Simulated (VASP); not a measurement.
Wanted: the native input for a VASP 6.6.1 run.

```yaml
Task: single point
Functional: PBE
Potentials_or_basis: VASP PAW PBE potentials, release 64 (Rh_pv, H)
Cutoff: 520 eV
k_mesh: 4 × 4 × 4
Occupations: gaussian, width 0.1 eV
Spin: no spin polarisation
Dipole_correction: no
Further_INCAR_settings: ALGO = Normal; EDIFF = 1e-06; NBANDS = 70
```

The structure of HRh8 lies in POSCAR:

```
HRh8
1.0
    0.0000000000      3.8631494377      3.8631494377
    3.8631494377      0.0000000000      3.8631494377
    3.8631494377      3.8631494377      0.0000000000
Rh H
8 1
Direct
    0.0000000000      0.0000000000      0.0000000000
   -0.0036686869     -0.0036686869      0.5036686869
   -0.0036686869      0.5036686869     -0.0036686869
   -0.0036686869      0.5036686869      0.5036686869
    0.5036686869     -0.0036686869     -0.0036686869
    0.5036686869     -0.0036686869      0.5036686869
    0.5036686869      0.5036686869     -0.0036686869
    0.5000000000      0.5000000000      0.5000000000
    0.2500000000      0.2500000000      0.2500000000
```

The input as run:

INCAR

```
ALGO     = Normal         # electronic algorithm
EDIFF    = 1E-6           # SCF threshold, eV
ENCUT    = 520            # plane-wave cutoff, eV
GGA      = PE             # functional
ISIF     = 2              # what is computed and relaxed
ISMEAR   = 0              # smearing method
LASPH    = True           # aspherical terms in the spheres
LCHARG   = False          # write CHGCAR
LREAL    = False          # projectors in reciprocal space
LWAVE    = False          # write WAVECAR
NBANDS   = 70             # bands
NELM     = 100            # most SCF steps
PREC     = Accurate       # precision mode
SIGMA    = 0.1            # smearing width, eV
```

KPOINTS

```
k-points
0
Gamma
  4 4 4
```

Potentials or basis: VASP PAW PBE potentials, release 64 (Rh_pv, H).

Launch:

```console
$ cat potpaw_PBE.64/Rh_pv/POTCAR potpaw_PBE.64/H/POTCAR > POTCAR
$ mpirun -np 1 vasp_std > vasp.out
```

It gave:

```yaml
Pressure: 0.0 GPa
Largest_force: 0.028 eV/Å
Band_gap_on_the_k_mesh: zero (an odd number of electrons rules out a gap without spin polarisation)
```

It took 45 s on 1 thread of Intel(R) Xeon(R) 6975P-C (Granite Rapids) (shared host), peak memory 0.26 GiB.
